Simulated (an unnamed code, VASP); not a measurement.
## MoS2: VASP beside the unnamed code

```
S Mo
1.0
     3.12007    0.00000    0.00000
    -1.56004    2.70206    0.00000
     0.00000    0.00000   24.83308
S Mo
2 1
Direct
  0.66667 0.33333 0.55985
  0.66667 0.33333 0.68863
  0.33333 0.66667 0.62649
```

Alike in both runs: task single point; functional LDA; k mesh 12 × 12 × 1; occupations gaussian, width 0.04 eV; no spin polarisation.

|  | VASP | unnamed code |
| --- | --- | --- |
| version | VASP 6.6.1 | unnamed code |
| potentials or method | VASP PAW LDA potentials, release 64 (S, Mo_sv), cutoff 400 eV | scalar-relativistic, plane waves, PAW |
| valence electrons in the cell | 26 | 26 |

|  | VASP | unnamed code | unnamed code less VASP |
| --- | --- | --- | --- |
| gap on the k mesh at the Fermi level (eV) | 1.74 | 1.74 | -0.003 |
| least direct gap on the mesh (eV) | 1.94 | 1.94 | -0.007 |
| rms of the force components (eV/Å) | 0.755 | 0.758 | +0.0033 |

LDA's correlation is that of Perdew and Zunger in VASP and of Perdew and Wang (1992) in the unnamed code. The unnamed code's warnings: xc potential rough in thin density.

Time and hardware:

- unnamed code: 3.1 s of wall time on 4 threads of an Intel Xeon Platinum 8259CL (Skylake/Cascade Lake), started by `dft run input.yaml --threads 4 --pin off --max-ram 10240MiB --backend cpu --events-out ev --progress --plain --runs-dir out`.

Each time is that of a single run on a host shared with other jobs, which can slow it. A run may also have computed things that aren't shown. The unnamed code was a development build.
